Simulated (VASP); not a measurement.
A run of VASP 6.6.1 is set up as follows.

File INCAR:

```
  PREC = Accurate
  ENCUT = 600
  EDIFF = 1E-6
  ISMEAR = 0
  SIGMA = 0.05
  LREAL = False
  LASPH = True
  NELM = 120
  ALGO = Normal
  ISIF = 2
  LWAVE = False
  LCHARG = True
  GGA = PE
  LELF = True
  LVHAR = True
  NBANDS = 19
  GGA_COMPAT = False
```

Contents of KPOINTS:

```
regular mesh
0
Gamma
  6 6 8
```

POSCAR

```
CaF2
1.0
    3.7470998579      0.0000000000      0.0000000000
    0.0000000000      3.7470998579      0.0000000000
    0.0000000000      0.0000000000      2.8384265434
Ca F
1 2
Direct
    0.0000000000      0.0000000000      0.5000000000
    0.0000000000      0.5000000000      0.0000000000
    0.5000000000      0.0000000000      0.0000000000
```

Potentials or basis: VASP PAW PBE potentials, release 64 (Ca_sv, F).

The run is started by

```console
$ cat potpaw_PBE.64/Ca_sv/POTCAR potpaw_PBE.64/F/POTCAR > POTCAR
$ mpirun -np 1 vasp_std > vasp.out
```

Problem. Predict the pressure.

Solution. 6.0 GPa.

Problem. What does it give for the band gap on the k mesh?

Solution. 5.17 eV, indirect (least direct gap 5.83 eV).

Stress tensor (GPa, compression positive):
```
 1.58  0.00  0.00
 0.00  1.58  0.00
 0.00  0.00 14.75
```

Caveat: the cell differs from its parent crystal (strain -0.0600 x Voigt [0, 0, 1, 0, 0, 0]). A k mesh can miss the band edges.

The PBE single point behind this (3 atoms in its input) took 65 s of wall time on one MPI rank of AMD EPYC 7R13. The host was shared, so the time is rough.
